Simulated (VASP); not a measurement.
Set up this calculation in VASP 6.6.1, as the native input.

```
Task                   : single point
Functional             : PBE
Potentials or basis    : VASP PAW PBE potentials, release 64 (Sn_d, F)
Cutoff                 : 520 eV
k mesh                 : 6 × 6 × 2
Occupations            : gaussian, width 0.1 eV
Spin                   : no spin polarisation
Dipole correction      : no
Further INCAR settings : ALGO = Normal; EDIFF = 1e-06; NBANDS = 44
```

The structure of Sn2F lies in POSCAR:

```
Sn2F
1.0
    3.2592704830      0.0000000000      0.0000000000
   -1.6296352415      2.8226110360      0.0000000000
    0.0000000000      0.0000000000     14.2595529668
Sn F
4 2
Direct
    0.6666666667      0.3333333333      0.8909935100
    0.3333333333      0.6666666667      0.3909935100
    0.6666666667      0.3333333333      0.6090064900
    0.3333333333      0.6666666667      0.1090064900
    0.0000000000      0.0000000000      0.7500000000
    0.0000000000      0.0000000000      0.2500000000
```

The cell was generated, and may not be a known phase.

The input as run:

INCAR

```
SYSTEM = Sn2F
PREC = Accurate ; ENCUT = 520
EDIFF = 1E-6 ; ISMEAR = 0
SIGMA = 0.1 ; LREAL = .False.
LASPH = .True. ; NELM = 100
ALGO = Normal ; ISIF = 2
LWAVE = .False. ; LCHARG = .True.
GGA = PE ; LELF = .True.
LVHAR = .True. ; NBANDS = 44
```

KPOINTS

```
Automatic mesh
0
Gamma
  6 6 2
  0 0 0
```

Potentials or basis: VASP PAW PBE potentials, release 64 (Sn_d, F).

Run with:

```sh
$ cat potpaw_PBE.64/Sn_d/POTCAR potpaw_PBE.64/F/POTCAR > POTCAR
$ mpirun -np 1 vasp_std > vasp.out
```

It gave:

```yaml
Pressure: -0.1 GPa
Largest_force: 0.009 eV/Å
Band_gap_on_the_k_mesh: zero (bands 35 and 36 overlap by 4.85 eV)
```

Caveat: the k points lie up to 0.37 Å⁻¹ apart, too coarse for converged energies and pressures of a metal; spin-orbit coupling is left out, which moves the levels of the heavy elements.

It took 92 s on 1 thread of Intel(R) Xeon(R) Processor (Emerald Rapids), on a shared host, peak memory 0.26 GiB.
